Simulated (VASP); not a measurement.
# NiGe3O4 (P4mm) in VASP: relaxation of cell and atoms with PBE

Aim: the relaxation of cell and atoms of NiGe3O4 with PBE.

Program: VASP 6.6.1. These are calculated values, not measurements. Logs are shortened: lines on timing, memory, paths and dates and some standing lists are left out, and cuts for length are marked.

**1. The cell of the first run**

Symmetry: P4mm, No. 99, tetragonal system. Conventional cell: a = 5.142 Å, b = 5.142 Å, c = 4.688 Å, α = 90.00°, β = 90.00°, γ = 90.00°. Within 2.5 Å of Ni (site symmetry 4mm) lie 4 O at 1.86 Å. Within 2.9 Å of Ge (site symmetry 2mm) lie 4 O at 2.11 Å and 2 Ni at 2.90 Å. Ge (site symmetry 4mm) has 4 O at 2.11 Å within 2.8 Å. Within 2.6 Å of O (site symmetry m) lie 1 Ni at 1.86 Å and 3 Ge at 2.11 Å and 4 O at 2.55 to 2.60 Å.

**2. Relaxation of cell and atoms, PBE**

INCAR

```
SYSTEM = NiGe3O4
  ALGO = Normal
  EDIFF = 1E-7
  EDIFFG = -0.001
  ENCUT = 600
  GGA = PE
  IBRION = 2
  ISIF = 3
  ISMEAR = 0
  LASPH = .True.
  LCHARG = .False.
  LREAL = .False.
  LWAVE = .False.
  NELM = 100
  NSW = 80
  PREC = Accurate
  SIGMA = 0.1
```

KPOINTS

```
k-points
0
Gamma
  6 6 8
  0 0 0
```

POSCAR

```
NiGe3O4
1.0
    5.1424887629      0.0000000000      0.0000000000
    0.0000000000      5.1424887629      0.0000000000
    0.0000000000      0.0000000000      4.6879419875
Ni Ge O
1 3 4
Direct
    0.0000000000      0.0000000000      0.0729192817
    0.5000000000      0.0000000000      0.7883607373
    0.5000000000      0.5000000000      0.2509527957
    0.0000000000      0.5000000000      0.7883607373
    0.2524784116      0.7475215884      0.0148516120
    0.7475215884      0.2524784116      0.0148516120
    0.7475215884      0.7475215884      0.0148516120
    0.2524784116      0.2524784116      0.0148516120
```

Potentials or basis: VASP PAW PBE potentials, release 64 (Ni, Ge_d, O).

The run is started by

```console
$ cat potpaw_PBE.64/Ni/POTCAR potpaw_PBE.64/Ge_d/POTCAR potpaw_PBE.64/O/POTCAR > POTCAR
$ mpirun -np 1 vasp_std > vasp.out
```

OUTCAR:

```text
SYSTEM = NiGe3O4
   EDIFF = 1E-7
   EDIFFG = -0.001
   ENCUT = 600
   GGA = PE
   IBRION = 2
   ISIF = 3
   ISMEAR = 0
   LASPH = .True.
   LREAL = .False.
   NELM = 100
   NSW = 80
   PREC = Accurate

 ion  position               nearest neighbor table
   1  0.000  0.000  0.073-   5 1.86   6 1.86   7 1.86   8 1.86   2 2.90   4 2.90   4 2.90   2 2.90

   2  0.500  0.000  0.788-   5 2.11   6 2.11   7 2.11   8 2.11   1 2.90   1 2.90
   3  0.500  0.500  0.251-   5 2.11   6 2.11   7 2.11   8 2.11
   4  0.000  0.500  0.788-   5 2.11   6 2.11   7 2.11   8 2.11   1 2.90   1 2.90
   5  0.252  0.748  0.015-   1 1.86   2 2.11   4 2.11   3 2.11
   6  0.748  0.252  0.015-   1 1.86   2 2.11   4 2.11   3 2.11
   7  0.748  0.748  0.015-   1 1.86   2 2.11   4 2.11   3 2.11
   8  0.252  0.252  0.015-   1 1.86   2 2.11   4 2.11   3 2.11

  LATTYP: Found a simple tetragonal cell.
 ALAT       =     5.1424887629
 C/A-ratio  =     0.9116095734

  Lattice vectors:

 A1 = (   5.1424887629,   0.0000000000,   0.0000000000)
 A2 = (   0.0000000000,   5.1424887629,   0.0000000000)
 A3 = (   0.0000000000,   0.0000000000,   4.6879419875)

Analysis of symmetry for initial positions (statically):
=====================================================================
 Subroutine PRICEL returns:
 Original cell was already a primitive cell.

 Routine SETGRP: Setting up the symmetry group for a
 simple tetragonal supercell.

 Subroutine GETGRP returns: Found  8 space group operations
 (whereof  8 operations were pure point group operations)
 out of a pool of 16 trial point group operations.

The static configuration has the point symmetry C_4v.

Analysis of symmetry for dynamics (positions and initial velocities):
=====================================================================
 Subroutine PRICEL returns:
 Original cell was already a primitive cell.

 Routine SETGRP: Setting up the symmetry group for a
 simple tetragonal supercell.

 Subroutine GETGRP returns: Found  8 space group operations
 (whereof  8 operations were pure point group operations)
 out of a pool of 16 trial point group operations.

The dynamic configuration has the point symmetry C_4v.

 Subroutine INISYM returns: Found  8 space group operations
 (whereof  8 operations are pure point group operations),
 and found     1 'primitive' translations

----------------------------------------------------------------------------------------

                                     Primitive cell

  volume of cell :     123.9735

  direct lattice vectors                    reciprocal lattice vectors
     5.142488763  0.000000000  0.000000000     0.194458373  0.000000000  0.000000000
     0.000000000  5.142488763  0.000000000     0.000000000  0.194458373  0.000000000
     0.000000000  0.000000000  4.687941988     0.000000000  0.000000000  0.213313220

  length of vectors
     5.142488763  5.142488763  4.687941988     0.194458373  0.194458373  0.213313220

  position of ions in fractional coordinates (direct lattice)
     0.000000000  0.000000000  0.072919282
     0.500000000  0.000000000  0.788360737
     0.500000000  0.500000000  0.250952796
     0.000000000  0.500000000  0.788360737
     0.252478412  0.747521588  0.014851612
     0.747521588  0.252478412  0.014851612
     0.747521588  0.747521588  0.014851612
     0.252478412  0.252478412  0.014851612

  ion indices of the primitive-cell ions
   primitive index   ion index
                 1           1
                 2           2
                 3           3
                 4           4
                 5           5
                 6           6
                 7           7
                 8           8

----------------------------------------------------------------------------------------

 KPOINTS: k-points

Automatic generation of k-mesh.
 Grid dimensions read from file:
 generate k-points for:    6    6    8

 Generating k-lattice:

  Cartesian coordinates                     Fractional coordinates (reciprocal lattice)
     0.032409729  0.000000000  0.000000000     0.166666667  0.000000000  0.000000000
     0.000000000  0.032409729  0.000000000     0.000000000  0.166666667  0.000000000
     0.000000000  0.000000000  0.026664152     0.000000000  0.000000000  0.125000000

  Length of vectors
     0.032409729  0.032409729  0.026664152

  Shift w.r.t. Gamma in fractional coordinates (k-lattice)
     0.000000000  0.000000000  0.000000000

 Subroutine IBZKPT returns following result:
 ===========================================

 Found     50 irreducible k-points:

 Following reciprocal coordinates:
            Coordinates               Weight
  0.000000  0.000000  0.000000      1.000000
  0.166667  0.000000  0.000000      4.000000
  0.333333  0.000000  0.000000      4.000000
  0.500000  0.000000  0.000000      2.000000
  0.166667  0.166667  0.000000      4.000000
  0.333333  0.166667  0.000000      8.000000
[... 16 lines left out ...]
  0.333333  0.000000  0.250000      8.000000
  0.500000  0.000000  0.250000      4.000000
 [... further k-points ...]
   k-points           NKPTS =     50   k-points in BZ     NKDIM =     50   number of bands    NBANDS=     45
   number of dos      NEDOS =    301   number of ions     NIONS =      8
   total plane-waves  NPLWV =  70560
   dimension x,y,z NGX =    42 NGY =   42 NGZ =   40
   dimension x,y,z NGXF=    84 NGYF=   84 NGZF=   80
   ions per type =               1   3   4
   NGX,Y,Z   is equivalent  to a cutoff of  13.58, 13.58, 14.18 a.u.
   NGXF,Y,Z  is equivalent  to a cutoff of  27.16, 27.16, 28.37 a.u.
 SYSTEM =  NiGe3O4
   PREC   = accura    normal or accurate (medium, high low for compatibility)
   ISTART =      0    job   : 0-new  1-cont  2-samecut
   ICHARG =      2    charge: 1-file 2-atom 10-const
   ISPIN  =      1    spin polarized calculation?
   LNONCOLLINEAR =      F non collinear calculations
   LSORBIT =      F    spin-orbit coupling
   LASPH  =      T    aspherical Exc in radial PAW
   ENCUT  =  600.0 eV  44.10 Ry    6.64 a.u.  10.27 10.27  9.36*2*pi/ulx,y,z
   NELM   =    100;   NELMIN=  2; NELMDL= -5     # of ELM steps
   EDIFF  = 0.1E-06   stopping-criterion for ELM
   LREAL  =      F    real-space projection
   EDIFFG = -.1E-02   stopping-criterion for IOM
   NSW    =     80    number of steps for IOM
   IBRION =      2    ionic relax: 0-MD 1-quasi-New 2-CG
   NFREE  =      1    steps in history (QN), initial steepest desc. (CG)
   ISIF   =      3    stress and relaxation
   ISYM   =      2    0-nonsym 1-usesym 2-fastsym
   POTIM  = 0.5000    time-step for ionic-motion
   TEBEG  =    0.0;   TEEND  =   0.0 temperature during run
   PSTRESS=    0.0 pullay stress
   NELECT =      76.0000    total number of electrons
   NUPDOWN=      -1.0000    fix difference up-down
   EMIN   =  10.00;   EMAX   =-10.00  energy-range for DOS
   EFERMI =   0.00;   METHOD = LEGACY
   ISMEAR =     0;   SIGMA  =   0.10  broadening in eV -4-tet -1-fermi 0-gaus
   EFERMI_NEDOS =   21; number of points for ismear=-14 and -15
   IALGO  =     38    algorithm
   IMIX   =      4    mixing-type and parameters
     AMIX     =   0.40;   BMIX     =  1.00
     AMIX_MAG =   1.60;   BMIX_MAG =  1.00
  volume/ion in A,a.u.               =      15.50       104.58
  Fermi-wavevector in a.u.,A,eV,Ry     =   1.390709  2.628060 26.314655  1.934073
  Thomas-Fermi vector in A             =   2.514618
   LORBIT       =      0    0 simple, 1 ext, 2 COOP (PROOUT), +10 PAW based schemes
   GGA     = PE    functional components
   LHFCALC =     F    Hartree Fock is set to
   AEXX    =    0.0000 exact exchange contribution
   IVDW    =     0    specifies the selected vdW correction
   LEPSILON=     F    determine dielectric tensor
   LRPA    =     F    only Hartree local field effects (RPA)
 conjugate gradient relaxation of ions
 non-spin polarized calculation
 Gauss-broadening in eV      SIGMA  =   0.10
  energy-cutoff  :      600.00
  volume of cell :      123.97
 maximum number of plane-waves:      4170
 NGX is ok and might be reduce to    42

--------------------------------------- Ionic step        1  -------------------------------------------

 number of electron      76.0000029 magnetization

 Free energy of the ion-electron system (eV)
  ---------------------------------------------------
  ext. energy  EPLUGINS =         0.00000000
  ---------------------------------------------------
  free energy    TOTEN  =       -46.36283648 eV

  energy without entropy =      -46.36052167  energy(sigma->0) =      -46.36167907

------------------------ aborting loop because EDIFF is reached ----------------------------------------

  FORCE on cell =-STRESS in cart. coord.  units (eV):
  Direction    XX          YY          ZZ          XY          YZ          ZX
  --------------------------------------------------------------------------------------
  -------------------------------------------------------------------------------------
  Total        0.2288787      0.2288787      0.0125001      0.0000000     -0.0000000      0.0000000
  in kB        2.9579242      2.9579242      0.1615451      0.0000000     -0.0000000      0.0000000
  external PRESSURE =       2.0257978 kB  Pullay stress =       0.0000000 kB
[... 107 lines left out ...]
  FREE ENERGIE OF THE ION-ELECTRON SYSTEM (eV)
  ---------------------------------------------------
  free  energy   TOTEN  =       -46.3632700519 eV

  energy  without entropy=      -46.3609337799  energy(sigma->0) =      -46.36210192

[... ionic steps 4 to 24 ...]

--------------------------------------- Ionic step       25  -------------------------------------------

 number of electron      76.0000032 magnetization

------------------------ aborting loop because EDIFF is reached ----------------------------------------
[... 79 lines left out ...]
--------------------------------------- Ionic step       27  -------------------------------------------

 number of electron      76.0000032 magnetization

 Free energy of the ion-electron system (eV)
  ---------------------------------------------------
  ext. energy  EPLUGINS =         0.00000000
  ---------------------------------------------------
  free energy    TOTEN  =       -46.36459397 eV

  energy without entropy =      -46.36217861  energy(sigma->0) =      -46.36338629

 E-fermi :   3.8574     XC(G=0):  -9.9577

 val. band max:        3.8114882265   @ k =   0.5000   0.0000   0.1250
 cond. band min:       3.8771430432   @ k =   0.5000   0.0000   0.0000
 fundamental gap:      0.0656548167
 Fermi energy:         3.8574261574

 k-point     1 :       0.0000    0.0000    0.0000
  band No.  band energies     occupation
      1     -20.7710      2.00000
      2     -20.7492      2.00000
      3     -20.7492      2.00000
      4     -20.7327      2.00000
      5     -20.6991      2.00000
      6     -20.6316      2.00000
[... 1141 lines left out ...]
     44       8.2956      0.00000
     45       8.3767      0.00000

 [... further k-points ...]

------------------------ aborting loop because EDIFF is reached ----------------------------------------

  FORCE on cell =-STRESS in cart. coord.  units (eV):
  Direction    XX          YY          ZZ          XY          YZ          ZX
  --------------------------------------------------------------------------------------
  -------------------------------------------------------------------------------------
  Total       -0.0072502     -0.0072502     -0.0052616      0.0000000     -0.0000000      0.0000000
  in kB       -0.0950292     -0.0950292     -0.0689641      0.0000000     -0.0000000      0.0000000
  external PRESSURE =      -0.0863408 kB  Pullay stress =       0.0000000 kB
[... 23 lines left out ...]
  FREE ENERGIE OF THE ION-ELECTRON SYSTEM (eV)
  ---------------------------------------------------
  free  energy   TOTEN  =       -46.3645939699 eV

  energy  without entropy=      -46.3621786066  energy(sigma->0) =      -46.36338629

 reached required accuracy - stopping structural energy minimisation
```

Run time: 59 min. Hardware: 1 thread of AMD EPYC 7R13 (Zen 3), shared host; peak memory 0.43 GiB.

What came out:

| Item | Value |
| --- | --- |
| Free energy | -46.3646 eV |
| Relaxed volume | 15.28 Å³/atom |
| Relaxed cell | a = 5.145 Å, b = 5.145 Å, c = 4.618 Å, α = 90.00°, β = 90.00°, γ = 90.00° |
| Space group after relaxing (to 0.1 Å) | P4mm (No. 99) |
| Energy gained by relaxing | 0.2 meV/atom |
| Ionic steps | 27 |
| Pressure after relaxing | 0.0 GPa |
| Band gap on the k mesh | zero (bands 38 and 39 overlap by 0.25 eV) |

The path:
```
step  energy change (eV)  largest force (eV/Å)  pressure (GPa)  volume (Å³)
   1              0.0000                0.0547            0.20       123.97
   2             -0.0002                0.0255           -0.31       124.33
   3             -0.0004                0.0189           -0.10       124.18
   4             -0.0006                0.0140           -0.09       124.05
   5             -0.0008                0.0245            0.00       123.68
   6             -0.0009                0.0343            0.02       123.51
   7             -0.0010                0.0288            0.00       123.44
   8             -0.0012                0.0166            0.00       123.25
   9             -0.0014                0.0255           -0.02       122.86
  10             -0.0015                0.0238           -0.03       122.72
  11             -0.0017                0.0216           -0.03       122.31
  12             -0.0017                0.0210           -0.02       122.14
  13             -0.0017                0.0212           -0.03       122.19
  14             -0.0017                0.0144            0.00       122.19
  15             -0.0017                0.0116            0.02       122.19
  16             -0.0018                0.0083            0.00       122.22
  17             -0.0018                0.0049           -0.02       122.24
  18             -0.0018                0.0020            0.01       122.24
  19             -0.0018                0.0014            0.00       122.24
  20             -0.0018                0.0014           -0.01       122.24
  21             -0.0018                0.0024            0.02       122.22
  22             -0.0018                0.0012            0.00       122.23
  23             -0.0018                0.0015           -0.01       122.23
  24             -0.0018                0.0019            0.02       122.22
  25             -0.0018                0.0012            0.00       122.23
  26             -0.0018                0.0014            0.01       122.23
  27             -0.0018                0.0009           -0.01       122.24
```

Final structure:
```yaml
crystal:
  lattice:
    - [5.14515, 0.00000, 0.00000]
    - [0.00000, 5.14515, 0.00000]
    - [0.00000, 0.00000, 4.61751]
  atoms:
    - { symbol: Ni, position: [0.00000, 0.00000, 0.07539] }
    - { symbol: Ge, position: [0.50000, 0.00000, 0.78474] }
    - { symbol: Ge, position: [0.50000, 0.50000, 0.25489] }
    - { symbol: Ge, position: [0.00000, 0.50000, 0.78474] }
    - { symbol: O, position: [0.25261, 0.74739, 0.01506] }
    - { symbol: O, position: [0.74739, 0.25261, 0.01506] }
    - { symbol: O, position: [0.74739, 0.74739, 0.01506] }
    - { symbol: O, position: [0.25261, 0.25261, 0.01506] }
```

Caveat: the run has no spin polarisation; semilocal functionals often make such compounds metallic where correlation or magnetic order opens a gap, which also shifts bond lengths. With open d or f shells a metallic result of PBE can be an artefact of self-interaction; +U or a hybrid may open a gap.

The gap in the log of VASP goes by the Fermi energy; the results here count the filled bands.